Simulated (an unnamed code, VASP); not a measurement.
# Two plane-wave programs on Sc2BeTe4

```xyz
7
Lattice="4.4779 0.0000 0.0000 -2.2389 3.8779 0.0000 0.0000 0.0000 13.3354" Properties=species:S:1:pos:R:3 pbc="T T T"
Sc    0.0000    2.5853    6.6677
Sc    0.0000    2.5853    0.0000
Be    2.2389    1.2926    6.6677
Te    2.2389    1.2926    1.5132
Te    2.2389    1.2926   11.8222
Te    0.0000    2.5853    4.0252
Te    0.0000    2.5853    9.3101
```

Alike in both runs: functional PBE; k mesh 6 × 6 × 2; occupations gaussian, width 0.1 eV; no spin polarisation.

The unnamed code relaxed the structure, and its values are those at the end. VASP's run is a single point on that final structure, the one shown.

|  | VASP | unnamed code |
| --- | --- | --- |
| version | VASP 6.6.1 | unnamed code |
| potentials or method | VASP PAW PBE potentials, release 64 (Sc_sv, Be, Te) | scalar-relativistic, plane waves, PAW |
| plane-wave cutoff (eV) | 520 | 420 |
| valence electrons in the cell | 48 | 88 |

The unnamed code gave:

```
gap on the k mesh at the Fermi level (eV) : none
pressure (GPa)                            : -0.1
rms of the force components (eV/Å)        : 0.001
```

Task: What did VASP give for the same quantities?

Result: gap on the k mesh at the Fermi level (eV): none; pressure (GPa): -0.1; rms of the force components (eV/Å): 0.006.

A gap of «none» marks a metal or a gap that the smearing closes. VASP's potentials hold 48 valence electrons a cell and the unnamed code's 88, so a difference there can come from the potentials and not from the codes.

Spin-orbit coupling is off throughout.

Run times:

|  | unnamed code | VASP |
| --- | --- | --- |
| wall time | 238 s | not given |
| run on | 1 thread | 1 core |
| processor | AMD EPYC 7B13 (Zen 3) | virtual AMD Turin |
| launch command | `dft run input.yaml --threads 1 --pin off --max-ram 2560MiB --backend cpu --events-out ev --progress --plain --runs-dir out` | `mpirun -np 1 vasp_std > vasp.out` |

Each time is that of a single run on a shared host, so it is rough. The unnamed code's time covers its whole relaxation, of 18 steps. The unnamed code was a development build. These times show the scale of the cost.
